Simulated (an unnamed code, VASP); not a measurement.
# One calculation of Sr, two programs

```xyz
2
Lattice="4.3100 0.0000 0.0000 -2.1550 3.7326 0.0000 0.0000 0.0000 7.3320" Properties=species:S:1:pos:R:3 pbc="T T T"
Sr    0.0000    2.4884    1.8330
Sr    2.1550    1.2442    5.4990
```

Change from the starting cell: strain +0.000 along x and y, +0.040 along z, atoms carried along.

Alike in both runs: task single point; functional r2SCAN; k mesh 12 × 12 × 8; occupations gaussian, width 0.15 eV; no spin polarisation.

|  | VASP | unnamed code |
| --- | --- | --- |
| version | VASP 6.6.1 | unnamed code |
| potentials or method | VASP PAW PBE potentials, release 64 (Sr_sv) | scalar-relativistic, plane waves, PAW |
| plane-wave cutoff (eV) | 520 | 500 |
| valence electrons in the cell | 20 | 20 |

```csv
,VASP,unnamed code,unnamed code less VASP
gap on the k mesh at the Fermi level (eV),none,none,-
pressure (GPa),-0.4,-0.4,-0.01
"traceless stress, the component that is largest in VASP (GPa)",-0.49,-0.49,0.000
```

VASP's potentials were made for PBE, not for r2SCAN. A gap of «none» marks a metal or a gap that the smearing closes. The functional is the same, so the differences come from potentials, cutoffs and numerics.

Run times:

|  | VASP | unnamed code |
| --- | --- | --- |
| wall time | not given | 18 s |
| run on | 1 core | 1 thread |
| processor | Intel Xeon 8259CL | Arm Neoverse V2 |
| launch command | `mpirun -np 1 vasp_std > vasp.out` | `dft run input.yaml --threads 1 --pin off --max-ram 2560MiB --backend cpu --events-out ev --progress --plain --runs-dir out` |

Each time is that of a single run on a host shared with other jobs, which can slow it. A run may also have computed things that aren't shown. The unnamed code was a development build.
